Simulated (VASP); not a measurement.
Crystal: Fe.

```
Fe
1.0
    -1.43571    1.43571    1.43571
     1.43571   -1.43571    1.43571
     1.43571    1.43571   -1.43571
Fe
1
Direct
  0.00000 0.00000 0.00000
```

Base run:

| Property | Result |
| --- | --- |
| Program | VASP 6.6.1 |
| Functional | r2SCAN |
| Potentials or basis | VASP PAW PBE potentials, release 64 (Fe) |
| Cutoff | 660 eV |
| k mesh | 12 × 12 × 12 |
| Occupations | fermi-dirac, width 0.05 eV |
| Spin | collinear spin, ferromagnetic start |
| Starting moments | [0.61] μB |
| Fixed moment | 0.61 μB |

Its results: pressure -22.7 GPa; site moments Fe +0.66 μB.

**Question.** After a change of settings the same cell gave: pressure 32.1 GPa; site moments Fe +3.56 μB. Which change was it?
A. fixed moment from 0.61 μB to 3.63 μB; moments at the start from [0.61] to [3.63]
B. fixed moment from 0.61 μB to 1.82 μB; moments at the start from [0.61] to [1.82]
C. fixed moment from 0.61 μB to none; moments at the start from [0.61] to [4.0]
D. fixed moment from 0.61 μB to 4.85 μB; moments at the start from [0.61] to [4.85]

**Answer.** A.

Caveats: the PAW data sets were made with another functional, which shifts forces and pressure a little; the total moment is fixed, so each spin has its own Fermi level and the state may be an excited one; the cell stands under tension (at least some runs); the cell stands under pressure (at least some runs).

Timing: 5 timed runs behind this (r2SCAN single point) took 61 s to 2.1 min of wall time each (median 88 s), on one MPI rank of Intel Xeon 8481C. Launch command: `mpirun -np 1 vasp_std > vasp.out`. The hosts were shared, so the times are rough.
